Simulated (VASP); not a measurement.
Set up this calculation in VASP 6.6.1, as the native input.

| Quantity | Value |
| --- | --- |
| Task | single point |
| Functional | LDA |
| Potentials or basis | VASP PAW LDA potentials, release 64 (Br, Li_sv) |
| Cutoff | 750 eV |
| k mesh | 8 × 8 × 8 |
| Occupations | fermi-dirac, width 0.05 eV |
| Spin | no spin polarisation |
| Dipole correction | no |
| Further INCAR settings | ALGO = Normal; EDIFF = 1e-06; NBANDS = 12 |

The structure of LiBr lies in POSCAR:

```
LiBr
1.0
    0.0000000000      2.7868469141      2.7868469141
    2.7868469141      0.0000000000      2.7868469141
    2.7868469141      2.7868469141      0.0000000000
Br Li
1 1
Direct
    0.5000000000      0.5000000000      0.5000000000
    0.0000000000      0.0000000000      0.0000000000
```

These files were run (other wordings do the same):

INCAR

```
PREC = Accurate ; ENCUT = 750
EDIFF = 1E-6 ; ISMEAR = -1
SIGMA = 0.05 ; LREAL = False
LASPH = True ; NELM = 120
ALGO = Normal ; ISIF = 2
LWAVE = False ; LCHARG = False
GGA = CA ; NBANDS = 12
GGA_COMPAT = False
```

KPOINTS

```
Automatic mesh
0
Gamma
  8 8 8
```

Potentials or basis: VASP PAW LDA potentials, release 64 (Br, Li_sv).

Command:

```sh
$ cat potpaw_LDA.64/Br/POTCAR potpaw_LDA.64/Li_sv/POTCAR > POTCAR
$ mpirun -np 1 vasp_std > vasp.out
```

Results of the run:

```json
{"Pressure": "-3.5 GPa", "Band gap on the k mesh": "4.49 eV"}
```

Caveat: the cell stands under tension.

Run time: 28 s on 1 thread of Intel Xeon 8259CL, on a shared host, peak memory 0.18 GiB.
